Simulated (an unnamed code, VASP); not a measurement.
## Two plane-wave programs on SnTeS

```xyz
3
Lattice="3.8970 0.0000 0.0000 -1.9485 3.3749 0.0000 0.0000 0.0000 30.1487" Properties=species:S:1:pos:R:3 pbc="T T T"
Sn    0.0000    0.0000    9.1385
S     0.0000    2.2499   10.5410
Te    1.9485    1.1250    7.3205
```

Alike in both runs: task single point; functional r2SCAN; k mesh 12 × 12 × 1; occupations fermi-dirac, width 0.02 eV; no spin polarisation.

```csv
,VASP,unnamed code
version,VASP 6.6.1,unnamed code
potentials or method,"VASP PAW PBE potentials, release 64 (Sn_d, S, Te)","plane waves, PAW"
plane-wave cutoff (eV),520,500
valence electrons in the cell,26,36
```

The unnamed code gave:

```
rms of the force components (eV/Å) : 0.001
```

Which values does VASP return?

rms of the force components (eV/Å): 0.008.

VASP's potentials were made for PBE, not for r2SCAN. Atom by atom the forces differ by 0.007 eV/Å (rms over components). With one functional, cell and mesh, what is left measures potentials, basis and numerics. VASP's potentials hold 26 valence electrons a cell and the unnamed code's 36, so a difference there can come from the potentials and not from the codes.

Neither program's run includes spin-orbit coupling.

How long it took:

- unnamed code: 19 s of wall time on 2 threads of an Intel Xeon Platinum 8488C (Sapphire Rapids), started by `dft run input.yaml --threads 2 --pin off --max-ram 2764MiB --backend cpu --events-out ev --progress --plain --runs-dir out`.

Each run was timed once on a host shared with other jobs, which can slow it. A time includes anything else that the run computed. The unnamed code was a development build. These times show the scale of the cost.
